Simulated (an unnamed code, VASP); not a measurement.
**One calculation of Nb2Te6Mo, two programs**

```
CELL_PARAMETERS angstrom
6.26771 0.00000 0.00000
-3.13385 5.42799 0.00000
0.00000 0.00000 7.83938
ATOMIC_POSITIONS crystal
Nb 0.33333 0.66667 0.00000
Nb 0.66667 0.33333 0.00000
Te 0.67094 0.00000 0.76398
Te 0.32906 0.32906 0.76398
Te 0.00000 0.67094 0.76398
Te 0.32906 0.00000 0.23602
Te 0.00000 0.32906 0.23602
Te 0.67094 0.67094 0.23602
Mo 0.00000 0.00000 0.00000
```

Alike in both runs: task single point; functional PBE; k mesh 6 × 6 × 4; occupations gaussian, width 0.2 eV; no spin polarisation.

|  | VASP | unnamed code |
| --- | --- | --- |
| version | VASP 6.6.1 | unnamed code |
| potentials or method | VASP PAW PBE potentials, release 64 (Nb_sv, Te, Mo_sv) | scalar-relativistic, plane waves, PAW |
| plane-wave cutoff (eV) | 500 | 420 |
| valence electrons in the cell | 76 | 136 |

```tsv
	VASP	unnamed code	unnamed code less VASP
gap on the k mesh at the Fermi level (eV)	none	none	-
pressure (GPa)	0.0	0.0	+0.06
traceless stress, the component that is largest in VASP (GPa)	0.09	0.05	-0.032
rms of the force components (eV/Å)	0.006	0.006	-0.0006
```

Atom by atom the forces differ by 0.003 eV/Å (rms over components). A gap of «none» marks a metal or a gap that the smearing closes. VASP's potentials hold 76 valence electrons a cell and the unnamed code's 136, so a difference there can come from the potentials and not from the codes.

Spin-orbit coupling is off throughout.

Cost of the runs:

|  | VASP | unnamed code |
| --- | --- | --- |
| wall time | not given | 7.9 s |
| run on | 1 core | 4 threads |
| processor | virtual AMD Turin | Arm Neoverse V1 |
| launch command | `mpirun -np 1 vasp_std > vasp.out` | `dft run input.yaml --threads 4 --pin off --max-ram 8192MiB --backend cpu --events-out ev --progress --plain --runs-dir out` |

Each time is that of a single run on a shared host, so it is rough. A time includes anything else that the run computed. The unnamed code was a development build. These times show the scale of the cost.
